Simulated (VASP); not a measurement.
## LaAl2N3: single point with r2SCAN

Crystal: LaAl2N3.

```
La N Al
1.0
    -1.70833    1.70833    6.36730
     1.70833   -1.70833    6.36730
     1.70833    1.70833   -6.36730
La N Al
1 3 2
Direct
  0.00000 0.00000 0.00000
  0.81625 0.81625 0.00000
  0.18375 0.18375 0.00000
  0.50000 0.50000 0.00000
  0.32760 0.32760 0.00000
  0.67240 0.67240 0.00000
```

```yaml
Program: VASP 6.6.1
Task: single point
Functional: r2SCAN
Potentials_or_basis: VASP PAW PBE potentials, release 64 (La, N, Al)
Cutoff: 520 eV
k_mesh: 8 × 8 × 8
Occupations: fermi-dirac, width 0.02 eV
Spin: no spin polarisation
Dipole_correction: no
Further_INCAR_settings: ALGO = Normal; EDIFF = 1e-07; NBANDS = 25
```

```yaml
Pressure: 5.0 GPa
Largest_force: 0.286 eV/Å
Band_gap_on_the_k_mesh: 0.44 eV (least direct gap 1.52 eV)
```

Forces in eV/Å, atoms in the order of the input:
```
La   0.000  0.000  0.000
N    0.000  0.000  0.137
N    0.000  0.000 -0.137
N    0.000  0.000  0.000
Al   0.000  0.000  0.286
Al   0.000  0.000 -0.286
```

Stress tensor (GPa, compression positive):
```
3.88 0.00 0.00
0.00 3.88 0.00
0.00 0.00 7.24
```

Levels at points of the mesh, in eV from the valence-band top:
| k point | band 13 | band 14 | band 15 | band 16 | band 17 | band 18 | band 19 | band 20 |
| --- | --- | --- | --- | --- | --- | --- | --- | --- |
| (0.00, 0.00, 0.00) | -1.25 | -1.25 | -1.01 | -1.01 | 0.51 | 0.67 | 3.89 | 4.17 |
| (0.50, 0.00, 0.00) | -2.26 | -2.16 | -1.95 | -1.58 | 2.62 | 4.14 | 4.26 | 4.69 |
| (0.50, 0.50, 0.00) | -2.88 | -2.24 | -0.02 | 0.00 | 2.00 | 2.19 | 3.46 | 4.72 |
| (0.50, 0.50, 0.50) | -1.55 | -1.55 | -1.12 | -1.12 | 0.44 | 2.31 | 3.08 | 4.33 |

It took 23 min on 1 thread of AMD EPYC 9R45 96-Core Processor (Zen 5) (shared host), peak memory 0.5 GiB.

Caveat: the cell stands under pressure; semilocal functionals underestimate gaps, and a narrow one can read as zero; the PAW data sets were made with another functional, which shifts forces and pressure a little; spin-orbit coupling is left out, which moves the levels of the heavy elements. A k mesh can miss the band edges.
